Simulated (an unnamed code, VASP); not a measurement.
## One calculation of TiSi2, two programs

```
Ti Si
1.0
     1.77380   -6.78034    0.00000
     1.77380    6.78034    0.00000
     0.00000    0.00000    3.57922
Ti Si
2 4
Cartesian
  1.7738 -5.3811 2.6844
  1.7738 5.3811 0.8948
  1.7738 -0.8021 2.6844
  1.7738 0.8021 0.8948
  1.7738 3.3925 2.6844
  1.7738 -3.3925 0.8948
```

Alike in both runs: task single point; functional PBE; k mesh 14 × 14 × 14; occupations gaussian, width 0.15 eV; no spin polarisation.

|  | VASP | unnamed code |
| --- | --- | --- |
| version | VASP 6.6.1 | unnamed code |
| potentials or method | VASP PAW PBE potentials, release 64 (Ti_sv, Si) | scalar-relativistic, plane waves, PAW |
| plane-wave cutoff (eV) | 520 | 420 |
| valence electrons in the cell | 40 | 40 |

```csv
,VASP,unnamed code,unnamed code less VASP
gap on the k mesh at the Fermi level (eV),none,none,-
pressure (GPa),0.0,0.0,+0.01
"traceless stress, the component that is largest in VASP (GPa)",-0.05,-0.06,-0.006
rms of the force components (eV/Å),0.004,0.004,+0.0006
```

Atom by atom the forces differ by 0.003 eV/Å (rms over components). A gap of «none» marks a metal or a gap that the smearing closes.

Time and hardware:

|  | VASP | unnamed code |
| --- | --- | --- |
| wall time | not given | 53 s |
| run on | 1 core | 2 threads |
| processor | Intel Xeon 8259CL | Intel Xeon at 2.5 GHz (Skylake/Cascade Lake) |
| launch command | `mpirun -np 1 vasp_std > vasp.out` | `dft run input.yaml --threads 2 --pin off --max-ram 5120MiB --backend cpu --events-out ev --progress --plain --runs-dir out` |

Each time is that of a single run on a shared host, so it is rough. A time includes anything else that the run computed. The unnamed code was a development build. These times show the scale of the cost.
